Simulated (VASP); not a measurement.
# CsBr (Pm-3m) in VASP: notebook, part 2 of 2

VASP 6.6.1.

### Step 3. Relaxation of cell and atoms, PBEsol

This run uses another cell than the first one, of 39.37 Å³/atom.

INCAR reads:

```
PREC = Accurate ; ENCUT = 500
EDIFF = 1E-7 ; ISMEAR = 0
SIGMA = 0.01 ; LREAL = F
LASPH = T ; NELM = 120
ALGO = Normal ; ISIF = 3
LWAVE = F ; LCHARG = F
GGA = PS ; IBRION = 2
NSW = 80 ; EDIFFG = -0.01
GGA_COMPAT = F ; NELMIN = 4
```

KPOINTS reads:

```
regular mesh
0
Gamma
  4 4 4
```

POSCAR reads:

```
CsBr
1.0
    4.2860000000      0.0000000000      0.0000000000
    0.0000000000      4.2860000000      0.0000000000
    0.0000000000      0.0000000000      4.2860000000
Cs Br
1 1
Direct
    0.0000000000      0.0000000000      0.0000000000
    0.5000000000      0.5000000000      0.5000000000
```

Potentials or basis: VASP PAW PBE potentials, release 64 (Cs_sv, Br).

Started as:

```bash
cat potpaw_PBE.64/Cs_sv/POTCAR potpaw_PBE.64/Br/POTCAR > POTCAR
mpirun -np 1 vasp_std > vasp.out
```

OUTCAR:

```text
PREC = Accurate
   ENCUT = 500
   EDIFF = 1E-7
   ISMEAR = 0
   LREAL = F
   LASPH = T
   NELM = 120
   ISIF = 3
   GGA = PS
   IBRION = 2
   NSW = 80
   EDIFFG = -0.01
   NELMIN = 4

 ion  position               nearest neighbor table
   1  0.000  0.000  0.000-
   2  0.500  0.500  0.500-

  LATTYP: Found a simple cubic cell.
 ALAT       =     4.2860000000

  Lattice vectors:

 A1 = (   4.2860000000,   0.0000000000,   0.0000000000)
 A2 = (   0.0000000000,   4.2860000000,   0.0000000000)
 A3 = (   0.0000000000,   0.0000000000,   4.2860000000)

Analysis of symmetry for initial positions (statically):
=====================================================================
 Subroutine PRICEL returns:
 Original cell was already a primitive cell.

 Routine SETGRP: Setting up the symmetry group for a
 simple cubic supercell.

 Subroutine GETGRP returns: Found 48 space group operations
 (whereof 48 operations were pure point group operations)
 out of a pool of 48 trial point group operations.

The static configuration has the point symmetry O_h .

Analysis of symmetry for dynamics (positions and initial velocities):
=====================================================================
 Subroutine PRICEL returns:
 Original cell was already a primitive cell.

 Routine SETGRP: Setting up the symmetry group for a
 simple cubic supercell.

 Subroutine GETGRP returns: Found 48 space group operations
 (whereof 48 operations were pure point group operations)
 out of a pool of 48 trial point group operations.

[... 89 lines left out ...]
   IBRION =      2    ionic relax: 0-MD 1-quasi-New 2-CG
   NFREE  =      1    steps in history (QN), initial steepest desc. (CG)
   ISIF   =      3    stress and relaxation
   ISYM   =      2    0-nonsym 1-usesym 2-fastsym
   POTIM  = 0.5000    time-step for ionic-motion
   TEBEG  =    0.0;   TEEND  =   0.0 temperature during run
   PSTRESS=    0.0 pullay stress
   NELECT =      16.0000    total number of electrons
   NUPDOWN=      -1.0000    fix difference up-down
   EMIN   =  10.00;   EMAX   =-10.00  energy-range for DOS
   EFERMI =   0.00;   METHOD = LEGACY
   ISMEAR =     0;   SIGMA  =   0.01  broadening in eV -4-tet -1-fermi 0-gaus
   EFERMI_NEDOS =   21; number of points for ismear=-14 and -15
   IALGO  =     38    algorithm
   IMIX   =      4    mixing-type and parameters
     AMIX     =   0.40;   BMIX     =  1.00
     AMIX_MAG =   1.60;   BMIX_MAG =  1.00
  volume/ion in A,a.u.               =      39.37       265.66
  Fermi-wavevector in a.u.,A,eV,Ry     =   0.962489  1.818841 12.604247  0.926386
  Thomas-Fermi vector in A             =   2.091953
   LORBIT       =      0    0 simple, 1 ext, 2 COOP (PROOUT), +10 PAW based schemes
   GGA     = PS    functional components
   LHFCALC =     F    Hartree Fock is set to
   AEXX    =    0.0000 exact exchange contribution
   IVDW    =     0    specifies the selected vdW correction
   LEPSILON=     F    determine dielectric tensor
   LRPA    =     F    only Hartree local field effects (RPA)
 conjugate gradient relaxation of ions
 non-spin polarized calculation
 Gauss-broadening in eV      SIGMA  =   0.01
  energy-cutoff  :      500.00
  volume of cell :       78.73
 maximum number of plane-waves:      2016
 NGX is ok and might be reduce to    32
   NGX = 15   NGY = 15   NGZ = 15

--------------------------------------- Ionic step        1  -------------------------------------------

 number of electron      15.9999999 magnetization

 Free energy of the ion-electron system (eV)
  ---------------------------------------------------
  ext. energy  EPLUGINS =         0.00000000
  ---------------------------------------------------
  free energy    TOTEN  =        -6.34345816 eV

  energy without entropy =       -6.34345816  energy(sigma->0) =       -6.34345816

------------------------ aborting loop because EDIFF is reached ----------------------------------------

  FORCE on cell =-STRESS in cart. coord.  units (eV):
  Direction    XX          YY          ZZ          XY          YZ          ZX
  --------------------------------------------------------------------------------------
  -------------------------------------------------------------------------------------
  Total       -0.1908700     -0.1908700     -0.1908700     -0.0000000     -0.0000000      0.0000000
  in kB       -3.8841113     -3.8841113     -3.8841113     -0.0000000     -0.0000000      0.0000000
  external PRESSURE =      -3.8841113 kB  Pullay stress =       0.0000000 kB
[... 59 lines left out ...]
--------------------------------------- Ionic step        3  -------------------------------------------

 number of electron      15.9999996 magnetization

 Free energy of the ion-electron system (eV)
  ---------------------------------------------------
  ext. energy  EPLUGINS =         0.00000000
  ---------------------------------------------------
  free energy    TOTEN  =        -6.34601682 eV

  energy without entropy =       -6.34601682  energy(sigma->0) =       -6.34601682

 E-fermi :  -0.2299     XC(G=0):  -8.3908

 val. band max:       -0.2783428433   @ k =   0.0000   0.0000   0.0000
 cond. band min:       4.1357609557   @ k =   0.0000   0.0000   0.0000
 fundamental gap:      4.4141037991
 Fermi energy:        -0.2299005197

 k-point     1 :       0.0000    0.0000    0.0000
  band No.  band energies     occupation
      1     -20.0061      2.00000
      2     -12.6997      2.00000
      3      -6.5705      2.00000
      4      -6.5705      2.00000
      5      -6.5705      2.00000
      6      -0.2783      2.00000
      7      -0.2783      2.00000
      8      -0.2783      2.00000
      9       4.1358      0.00000
     10       4.4832      0.00000
     11       4.4832      0.00000
     12       8.8959      0.00000
[... 162 lines left out ...]
  FREE ENERGIE OF THE ION-ELECTRON SYSTEM (eV)
  ---------------------------------------------------
  free  energy   TOTEN  =        -6.3460168174 eV

  energy  without entropy=       -6.3460168174  energy(sigma->0) =       -6.34601682

 reached required accuracy - stopping structural energy minimisation
```

CONTCAR:

```text
CsBr
   1.00000000000000
     4.2506779990665677    0.0000000000000000    0.0000000000000000
    -0.0000000000000000    4.2506779990665677    0.0000000000000000
     0.0000000000000000   -0.0000000000000000    4.2506779990665677
  Cs              Br
     1     1
Direct
     0.0000000000000000    0.0000000000000000    0.0000000000000000
     0.5000000000000000    0.5000000000000000    0.5000000000000000

  0.00000000E+00  0.00000000E+00  0.00000000E+00
  0.00000000E+00  0.00000000E+00  0.00000000E+00
```

It took 29 s on 1 thread of Intel Xeon Platinum 8259CL at 2.50GHz (Skylake/Cascade Lake), shared host; peak memory 0.18 GiB.

What came out:

```
Free energy                           : -6.3460 eV
Relaxed volume                        : 38.40 Å³/atom
Relaxed cell                          : a = 4.251 Å, b = 4.251 Å, c = 4.251 Å, α = 90.00°, β = 90.00°, γ = 90.00°
Space group after relaxing (to 0.1 Å) : Pm-3m (No. 221)
Energy gained by relaxing             : 1.3 meV/atom
Ionic steps                           : 3
Pressure after relaxing               : 0.0 GPa
Band gap on the k mesh                : 4.41 eV
```

Step by step:
```tsv
step	energy change (eV)	largest force (eV/Å)	pressure (GPa)	volume (Å³)
1	0.0000	0.0000	-0.39	78.73
2	-0.0020	0.0000	-0.19	77.65
3	-0.0026	0.0000	-0.02	76.80
```

Final structure:
```yaml
crystal:
  lattice:
    - [4.25068, 0.00000, 0.00000]
    - [0.00000, 4.25068, 0.00000]
    - [0.00000, 0.00000, 4.25068]
  atoms:
    - { symbol: Cs, position: [0.00000, 0.00000, 0.00000] }
    - { symbol: Br, position: [0.50000, 0.50000, 0.50000] }
```

Caveat: the PAW data sets were made with another functional, which shifts forces and pressure a little; spin-orbit coupling is left out, which moves the levels of the heavy elements.
